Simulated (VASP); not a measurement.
Wanted: the native input for a VASP 6.6.1 run.

- Task: single point
- Functional: PBEsol
- Potentials or basis: VASP PAW PBE potentials, release 64 (O, Mg, S)
- Cutoff: 600 eV
- k mesh: 6 × 6 × 4, shifted
- Occupations: gaussian, width 0.01 eV
- Spin: no spin polarisation
- Dipole correction: no
- Further INCAR settings: ALGO = Normal; EDIFF = 1e-06; NBANDS = 16

The structure of Mg2SO lies in POSCAR:

```
Mg2SO
1.0
    3.6748652521      0.0000000000      0.0000000000
    0.0000000000      3.6748652521      0.0000000000
    0.0000000000      0.0000000000      4.8839684028
O Mg S
1 2 1
Direct
    0.0000000000      0.0000000000      0.0000000000
    0.0000000000      0.5000000000      0.8113170196
    0.5000000000      0.0000000000      0.1886829804
    0.5000000000      0.5000000000      0.5000000000
```

One way to write it, as run:

INCAR

```
SYSTEM = Mg2SO
ALGO = Normal ; EDIFF = 1E-6
ENCUT = 600 ; GGA = PS
GGA_COMPAT = .False. ; ISIF = 2
ISMEAR = 0 ; LASPH = .True.
LCHARG = .False. ; LREAL = .False.
LWAVE = .False. ; NBANDS = 16
NELM = 120 ; PREC = Accurate
SIGMA = 0.01
```

KPOINTS

```
Automatic mesh
0
Gamma
  6 6 4
  0.5 0.5 0.5
```

Potentials or basis: VASP PAW PBE potentials, release 64 (O, Mg, S).

The run is started by

```console
$ cat potpaw_PBE.64/O/POTCAR potpaw_PBE.64/Mg/POTCAR potpaw_PBE.64/S/POTCAR > POTCAR
$ mpirun -np 1 vasp_std > vasp.out
```

Results of the run:

```yaml
Pressure: -0.3 GPa
Largest_force: 0.040 eV/Å
Band_gap_on_the_k_mesh: 2.46 eV (least direct gap 2.57 eV)
```

Caveat: the PAW data sets were made with another functional, which shifts forces and pressure a little; a shifted mesh leaves out Γ, where band edges can lie.

Run time: 23 s on 1 thread of Intel Xeon 8481C (shared host), peak memory 0.19 GiB.
